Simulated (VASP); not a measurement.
YN:

```
Y N
1.0
     4.01900    0.00000    0.00000
    -2.00950    3.51293    0.00000
     0.00000    0.00000    4.90399
Y N
2 2
Direct
  0.33405 0.66809 0.75000
  0.66595 0.33191 0.25000
  0.33373 0.66747 0.25000
  0.66627 0.33253 0.75000
```

This cell differs from its parent crystal: uniaxial y strain +0.9%.

Base run:

| Quantity | Value |
| --- | --- |
| Program | VASP 6.6.1 |
| Functional | r2SCAN |
| Potentials or basis | VASP PAW PBE potentials, release 64 (Y_sv, N) |
| Cutoff | 660 eV |
| k mesh | 12 × 12 × 6 |
| Occupations | gaussian, width 0.01 eV |
| Spin | no spin polarisation |

Its results: band gap on the k mesh 1.12 eV (least direct gap 1.41 eV); pressure -1.2 GPa.

The run is repeated on the same cell with these changes: functional from r2SCAN to PBE; cutoff from 660 eV to 600 eV; occupations from gaussian, width 0.01 eV to fermi-dirac, width 0.02 eV. What comes out?

Band gap on the k mesh 0.72 eV (least direct gap 1.01 eV); pressure -0.5 GPa.

Caveats: the PAW data sets were made with another functional, which shifts forces and pressure a little (at least some runs); semilocal functionals underestimate gaps, and a narrow one can read as zero (at least some runs).

A k mesh can miss the band edges.

Wall times with 4 atoms in the input: PBE single point, 7 min; r2SCAN single point, 35 min. They ran on one MPI rank of virtual AMD Turin. Launch command: `mpirun -np 1 vasp_std > vasp.out`. This isn't a like-for-like benchmark. The hosts were shared with other jobs, which can slow a run.
